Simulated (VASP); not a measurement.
# Ir (P6_3/mmc) in VASP: notebook

Runs on Ir. Level: LDA. Tasks: single point.

All numbers are computed with VASP 6.6.1; they aren't measurements. Logs are shortened: lines on timing, memory, paths and dates and some standing lists are left out, and cuts for length are marked.

### Step 1. The cell of the first run

Symmetry: P6_3/mmc, No. 194, hexagonal system. Conventional cell: a = 2.624 Å, b = 2.624 Å, c = 4.035 Å, α = 90.00°, β = 90.00°, γ = 120.00°. Within 3.3 Å of Ir (site symmetry -6m2) lie 12 Ir at 2.52 to 2.62 Å.

This isn't the form of Ir at room conditions, which is fcc.

### Step 2. Single point, LDA

Input file INCAR:

```
PREC = Accurate ; ENCUT = 520
EDIFF = 1E-6 ; ISMEAR = 0
SIGMA = 0.15 ; LREAL = F
LASPH = T ; NELM = 80
ALGO = Normal ; ISIF = 2
LWAVE = F ; LCHARG = F
NBANDS = 16
```

Input file KPOINTS:

```
regular mesh
0
Gamma
  18 18 10
```

Input file POSCAR:

```
Ir
1.0
    2.6241000000      0.0000000000      0.0000000000
   -1.3120500000      2.2725372621      0.0000000000
    0.0000000000      0.0000000000      4.0353000000
Ir
2
Direct
    0.6666666667      0.3333333333      0.7500000000
    0.3333333333      0.6666666667      0.2500000000
```

Potentials or basis: VASP PAW LDA potentials, release 64 (Ir).

On the command line:

```bash
$ cat potpaw_LDA.64/Ir/POTCAR > POTCAR
$ mpirun -np 1 vasp_std > vasp.out
```

OUTCAR:

```text
PREC = Accurate
   ENCUT = 520
   EDIFF = 1E-6
   ISMEAR = 0
   LREAL = F
   LASPH = T
   NELM = 80
   ISIF = 2

 ion  position               nearest neighbor table
   1  0.667  0.333  0.750-   2 2.52   2 2.52   2 2.52   2 2.52   2 2.52   2 2.52
   2  0.333  0.667  0.250-   1 2.52   1 2.52   1 2.52   1 2.52   1 2.52   1 2.52

  LATTYP: Found a hexagonal cell.
 ALAT       =     2.6241000000
 C/A-ratio  =     1.5377843832

  Lattice vectors:

 A1 = (   2.6241000000,   0.0000000000,   0.0000000000)
 A2 = (  -1.3120500000,   2.2725372621,   0.0000000000)
 A3 = (   0.0000000000,   0.0000000000,   4.0353000000)

Analysis of symmetry for initial positions (statically):
=====================================================================
 Subroutine PRICEL returns:
 Original cell was already a primitive cell.

 Routine SETGRP: Setting up the symmetry group for a
 hexagonal supercell.

 Subroutine GETGRP returns: Found 24 space group operations
 (whereof 12 operations were pure point group operations)
 out of a pool of 24 trial point group operations.

The static configuration has the point symmetry D_3d.
 The point group associated with its full space group is D_6h.

Analysis of symmetry for dynamics (positions and initial velocities):
=====================================================================
 Subroutine PRICEL returns:
 Original cell was already a primitive cell.

 Routine SETGRP: Setting up the symmetry group for a
 hexagonal supercell.

 Subroutine GETGRP returns: Found 24 space group operations
 (whereof 12 operations were pure point group operations)
 out of a pool of 24 trial point group operations.

The dynamic configuration has the point symmetry D_3d.
 The point group associated with its full space group is D_6h.

 Subroutine INISYM returns: Found 24 space group operations
 (whereof 12 operations are pure point group operations),
 and found     1 'primitive' translations

----------------------------------------------------------------------------------------

                                     Primitive cell

  volume of cell :      24.0640

  direct lattice vectors                    reciprocal lattice vectors
     2.624100000  0.000000000  0.000000000     0.381083038  0.220018395  0.000000000
    -1.312050000  2.272537262  0.000000000     0.000000000  0.440036789  0.000000000
     0.000000000  0.000000000  4.035300000     0.000000000  0.000000000  0.247813050

  length of vectors
     2.624100000  2.624100000  4.035300000     0.440036789  0.440036789  0.247813050

  position of ions in fractional coordinates (direct lattice)
     0.666666667  0.333333333  0.750000000
     0.333333333  0.666666667  0.250000000

  ion indices of the primitive-cell ions
   primitive index   ion index
                 1           1
                 2           2

----------------------------------------------------------------------------------------

 KPOINTS: regular mesh

Automatic generation of k-mesh.
 Grid dimensions read from file:
 generate k-points for:   18   18   10

 Generating k-lattice:

  Cartesian coordinates                     Fractional coordinates (reciprocal lattice)
     0.021171280  0.012223244  0.000000000     0.055555556  0.000000000  0.000000000
     0.000000000  0.024446488  0.000000000     0.000000000  0.055555556  0.000000000
     0.000000000  0.000000000  0.024781305     0.000000000  0.000000000  0.100000000

  Length of vectors
     0.024446488  0.024446488  0.024781305

  Shift w.r.t. Gamma in fractional coordinates (k-lattice)
     0.000000000  0.000000000  0.000000000

 Subroutine IBZKPT returns following result:
 ===========================================

 Found    222 irreducible k-points:

 Following reciprocal coordinates:
            Coordinates               Weight
  0.000000  0.000000  0.000000      1.000000
  0.055556  0.000000  0.000000      6.000000
  0.111111  0.000000  0.000000      6.000000
  0.166667  0.000000  0.000000      6.000000
  0.222222  0.000000  0.000000      6.000000
  0.277778  0.000000  0.000000      6.000000
[... 16 lines left out ...]
  0.333333  0.111111  0.000000     12.000000
  0.388889  0.111111  0.000000     12.000000
 [... further k-points ...]
   k-points           NKPTS =    222   k-points in BZ     NKDIM =    222   number of bands    NBANDS=     16
   number of dos      NEDOS =    301   number of ions     NIONS =      2
   total plane-waves  NPLWV =  12000
   dimension x,y,z NGX =    20 NGY =   20 NGZ =   30
   dimension x,y,z NGXF=    40 NGYF=   40 NGZF=   60
   ions per type =               2
   NGX,Y,Z   is equivalent  to a cutoff of  12.67, 12.67, 12.36 a.u.
   NGXF,Y,Z  is equivalent  to a cutoff of  25.34, 25.34, 24.72 a.u.
 SYSTEM =  unknown system
   PREC   = accura    normal or accurate (medium, high low for compatibility)
   ISTART =      0    job   : 0-new  1-cont  2-samecut
   ICHARG =      2    charge: 1-file 2-atom 10-const
   ISPIN  =      1    spin polarized calculation?
   LNONCOLLINEAR =      F non collinear calculations
   LSORBIT =      F    spin-orbit coupling
   LASPH  =      T    aspherical Exc in radial PAW
   ENCUT  =  520.0 eV  38.22 Ry    6.18 a.u.   4.88  4.88  7.50*2*pi/ulx,y,z
   NELM   =     80;   NELMIN=  2; NELMDL= -5     # of ELM steps
   EDIFF  = 0.1E-05   stopping-criterion for ELM
   LREAL  =      F    real-space projection
   EDIFFG = 0.1E-04   stopping-criterion for IOM
   NSW    =      0    number of steps for IOM
   IBRION =     -1    ionic relax: 0-MD 1-quasi-New 2-CG
   NFREE  =      0    steps in history (QN), initial steepest desc. (CG)
   ISIF   =      2    stress and relaxation
   ISYM   =      2    0-nonsym 1-usesym 2-fastsym
   POTIM  = 0.5000    time-step for ionic-motion
   TEBEG  =    0.0;   TEEND  =   0.0 temperature during run
   PSTRESS=    0.0 pullay stress
   NELECT =      18.0000    total number of electrons
   NUPDOWN=      -1.0000    fix difference up-down
   EMIN   =  10.00;   EMAX   =-10.00  energy-range for DOS
   EFERMI =   0.00;   METHOD = LEGACY
   ISMEAR =     0;   SIGMA  =   0.15  broadening in eV -4-tet -1-fermi 0-gaus
   EFERMI_NEDOS =   21; number of points for ismear=-14 and -15
   IALGO  =     38    algorithm
   IMIX   =      4    mixing-type and parameters
     AMIX     =   0.40;   BMIX     =  1.00
     AMIX_MAG =   1.60;   BMIX_MAG =  1.00
  volume/ion in A,a.u.               =      12.03        81.20
  Fermi-wavevector in a.u.,A,eV,Ry     =   1.486084  2.808291 30.047714  2.208445
  Thomas-Fermi vector in A             =   2.599414
   LORBIT       =      0    0 simple, 1 ext, 2 COOP (PROOUT), +10 PAW based schemes
   GGA     = CA    functional components
   LHFCALC =     F    Hartree Fock is set to
   AEXX    =    0.0000 exact exchange contribution
   IVDW    =     0    specifies the selected vdW correction
   LEPSILON=     F    determine dielectric tensor
   LRPA    =     F    only Hartree local field effects (RPA)
 non-spin polarized calculation
 Gauss-broadening in eV      SIGMA  =   0.15
  energy-cutoff  :      520.00
  volume of cell :       24.06
 maximum number of plane-waves:       675
 NGX is ok and might be reduce to    20

 number of electron      18.0000001 magnetization

 Free energy of the ion-electron system (eV)
  ---------------------------------------------------
  ext. energy  EPLUGINS =         0.00000000
  ---------------------------------------------------
  free energy    TOTEN  =       -19.46172716 eV

  energy without entropy =      -19.43719340  energy(sigma->0) =      -19.44946028

 E-fermi :  13.6545     XC(G=0): -15.0842

 val. band max:       13.6521353862   @ k =   0.3889   0.2222   0.2000
 cond. band min:      13.6586485845   @ k =   0.3333   0.1111   0.0000
 fundamental gap:      0.0065131984
 Fermi energy:        13.6544790894

 k-point     1 :       0.0000    0.0000    0.0000
  band No.  band energies     occupation
      1       0.4864      2.00000
      2       3.4644      2.00000
      3       8.5033      2.00000
      4       8.5033      2.00000
      5       9.1468      2.00000
      6       9.5491      2.00000
[... 8 lines left out ...]
     15      30.5840      0.00000
     16      31.8253      0.00000

 k-point     2 :       0.0556    0.0000    0.0000
  band No.  band energies     occupation
      1       0.6262      2.00000
      2       3.5826      2.00000
      3       8.2264      2.00000
      4       8.6247      2.00000
      5       9.3856      2.00000
      6       9.4760      2.00000
[... 8 lines left out ...]
     15      30.7507      0.00000
     16      32.0330      0.00000

 k-point     3 :       0.1111    0.0000    0.0000
  band No.  band energies     occupation
      1       1.0327      2.00000
      2       3.9109      2.00000
      3       7.7462      2.00000
      4       8.9845      2.00000
      5       9.2537      2.00000
      6       9.2557      2.00000
[... 8 lines left out ...]
     15      31.1838      0.00000
     16      32.6382      0.00000

 k-point     4 :       0.1667    0.0000    0.0000
  band No.  band energies     occupation
      1       1.6641      2.00000
      2       4.3521      2.00000
      3       7.2950      2.00000
      4       8.3731      2.00000
      5       9.0038      2.00000
      6       9.1840      2.00000
[... 8 lines left out ...]
     15      31.3353      0.00000
     16      32.7059      0.00000

 k-point     5 :       0.2222    0.0000    0.0000
  band No.  band energies     occupation
      1       2.4395      2.00000
      2       4.6897      2.00000
      3       7.0746      2.00000
      4       7.3986      2.00000
      5       8.7978      2.00000
      6       8.8406      2.00000
[... 8 lines left out ...]
     15      30.3705      0.00000
     16      31.5412      0.00000

 k-point     6 :       0.2778    0.0000    0.0000
  band No.  band energies     occupation
      1       3.2218      2.00000
      2       4.6962      2.00000
      3       6.5138      2.00000
      4       7.2511      2.00000
      5       8.4341      2.00000
      6       8.9187      2.00000
[... 8 lines left out ...]
     15      29.2990      0.00000
     16      29.7936      0.00000

 k-point     7 :       0.3333    0.0000    0.0000
  band No.  band energies     occupation
      1       3.8223      2.00000
      2       4.4836      2.00000
      3       5.7889      2.00000
      4       7.7160      2.00000
      5       8.1250      2.00000
      6       9.2800      2.00000
[... 8 lines left out ...]
     15      28.1120      0.00000
     16      28.4192      0.00000

 k-point     8 :       0.3889    0.0000    0.0000
  band No.  band energies     occupation
      1       4.0425      2.00000
      2       4.3565      2.00000
      3       5.2552      2.00000
      4       7.8915      2.00000
      5       8.3255      2.00000
      6       9.5734      2.00000
[... 8 lines left out ...]
     15      26.6274      0.00000
     16      27.7759      0.00000

 k-point     9 :       0.4444    0.0000    0.0000
  band No.  band energies     occupation
      1       3.9426      2.00000
      2       4.4155      2.00000
      3       4.9293      2.00000
      4       7.7466      2.00000
      5       8.8835      2.00000
      6       9.4825      2.00000
[... 8 lines left out ...]
     15      25.8047      0.00000
     16      27.3843      0.00000
[... 172 lines left out ...]
 k-point    19 :       0.1111    0.1111    0.0000
  band No.  band energies     occupation
      1       2.0315      2.00000
      2       4.6301      2.00000
      3       6.9690      2.00000
      4       8.0205      2.00000
      5       8.7912      2.00000
      6       8.9274      2.00000
[... 8 lines left out ...]
     15      31.3833      0.00000
     16      31.6934      0.00000

 k-point    20 :       0.1667    0.1111    0.0000
  band No.  band energies     occupation
      1       2.7956      2.00000
      2       5.0263      2.00000
      3       6.6323      2.00000
      4       7.1524      2.00000
      5       8.4424      2.00000
      6       8.8256      2.00000
[... 8 lines left out ...]
     15      29.6411      0.00000
     16      30.6192      0.00000

 k-point    21 :       0.2222    0.1111    0.0000
  band No.  band energies     occupation
      1       3.5907      2.00000
      2       5.0967      2.00000
      3       6.3447      2.00000
      4       6.6850      2.00000
      5       8.1637      2.00000
      6       8.9257      2.00000
[... 8 lines left out ...]
     15      28.1464      0.00000
     16      29.6645      0.00000

 k-point    22 :       0.2778    0.1111    0.0000
  band No.  band energies     occupation
      1       4.2311      2.00000
      2       4.8660      2.00000
      3       5.6731      2.00000
      4       7.1386      2.00000
      5       7.9551      2.00000
      6       9.2766      2.00000
[... 8 lines left out ...]
     15      26.5458      0.00000
     16      28.8900      0.00000

 k-point    23 :       0.3333    0.1111    0.0000
  band No.  band energies     occupation
      1       4.5137      2.00000
      2       4.6820      2.00000
      3       5.1742      2.00000
      4       7.7760      2.00000
      5       7.8149      2.00000
      6       9.4934      2.00000
[... 8 lines left out ...]
     15      25.4952      0.00000
     16      28.3218      0.00000

 k-point    24 :       0.3889    0.1111    0.0000
  band No.  band energies     occupation
      1       4.3812      2.00000
      2       4.7728      2.00000
      3       4.8680      2.00000
      4       7.7364      2.00000
      5       8.3553      2.00000
      6       9.3434      2.00000
[... 8 lines left out ...]
     15      26.4897      0.00000
     16      27.9747      0.00000

 [... further k-points ...]
[... 5 lines left out ...]
  --------------------------------------------------------------------------------------
  -------------------------------------------------------------------------------------
  Total       11.5276297     11.5276297     17.7923813      0.0000000      0.0000000      0.0000000
  in kB      767.5088263    767.5088263   1184.6155734      0.0000000      0.0000000      0.0000000
  external PRESSURE =     906.5444087 kB  Pullay stress =       0.0000000 kB

 VOLUME and BASIS-vectors are now :
 -----------------------------------------------------------------------------
  energy-cutoff  :      520.00
  volume of cell :       24.06
      direct lattice vectors                 reciprocal lattice vectors
     2.624100000  0.000000000  0.000000000     0.381083038  0.220018395  0.000000000
    -1.312050000  2.272537262  0.000000000     0.000000000  0.440036789  0.000000000
     0.000000000  0.000000000  4.035300000     0.000000000  0.000000000  0.247813050

 POSITION                                       TOTAL-FORCE (eV/Angst)
 -----------------------------------------------------------------------------------
      1.31205      0.75751      3.02648        -0.000000      0.000000      0.000000
     -0.00000      1.51502      1.00883         0.000000     -0.000000      0.000000
 -----------------------------------------------------------------------------------
    total drift:                                0.000000     -0.000000     -0.000000

  FREE ENERGIE OF THE ION-ELECTRON SYSTEM (eV)
  ---------------------------------------------------
  free  energy   TOTEN  =       -19.4617271621 eV

  energy  without entropy=      -19.4371933994  energy(sigma->0) =      -19.44946028
```

It took 33 s on 1 thread of Intel Xeon 8481C, shared host; peak memory 0.19 GiB.

Results:

```yaml
Free_energy: -19.4617 eV
Pressure: 90.7 GPa
Band_gap_on_the_k_mesh: zero (bands 9 and 10 overlap by 4.29 eV)
```

Caveat: the stress differs along the axes, from 77 to 118 GPa; spin-orbit coupling is left out, which moves the levels of the heavy elements.

### Step 3. Single point, LDA

This run uses another cell than the first one, of 12.00 Å³/atom.

Input file INCAR:

```
SYSTEM = Ir
PREC = Accurate
ENCUT = 520
EDIFF = 1E-6
ISMEAR = 0
SIGMA = 0.15
LREAL = .False.
LASPH = .True.
NELM = 60
ALGO = Normal
ISIF = 2
LWAVE = .False.
LCHARG = .True.
LELF = .True.
LVHAR = .True.
NBANDS = 16
```

Input file KPOINTS:

```
regular mesh
0
Gamma
  18 18 10
  0 0 0
```

Input file POSCAR:

```
Ir
1.0
    2.5790000000      0.0000000000      0.0000000000
   -1.2895000000      2.2334795163      0.0000000000
    0.0000000000      0.0000000000      4.1669000000
Ir
2
Direct
    0.6666666667      0.3333333333      0.7500000000
    0.3333333333      0.6666666667      0.2500000000
```

Potentials or basis: VASP PAW LDA potentials, release 64 (Ir).

On the command line:

```bash
$ cat potpaw_LDA.64/Ir/POTCAR > POTCAR
$ mpirun -np 1 vasp_std > vasp.out
```

It took 50 s on 1 thread of Intel Xeon 8481C, shared host; peak memory 0.19 GiB.

It converged, with:

- Free energy: -19.5461 eV
- Pressure: 90.1 GPa
- Band gap on the k mesh: zero (bands 9 and 10 overlap by 4.45 eV)

Stress tensor (GPa, compression positive):
```
88.50  0.00  0.00
 0.00 88.50  0.00
 0.00  0.00 93.38
```

Levels at points of the mesh, in eV from the Fermi level:
```tsv
k point	band 6	band 7	band 8	band 9	band 10	band 11	band 12	band 13
(0.00, 0.00, 0.00)	-4.16	-4.16	-3.16	-3.16	-1.13	0.32	0.32	8.82
(0.50, 0.00, 0.00)	-4.28	-3.82	0.94	1.36	1.52	3.72	5.39	9.42
(0.00, 0.00, 0.50)	-5.20	-5.20	-5.20	-0.60	-0.60	-0.60	-0.60	13.45
(0.50, 0.00, 0.50)	-2.85	-1.33	-1.33	1.28	1.28	2.43	2.43	9.34
```

Caveat: the cell stands under pressure; spin-orbit coupling is left out, which moves the levels of the heavy elements.

(Continued in part 2 of 2.)
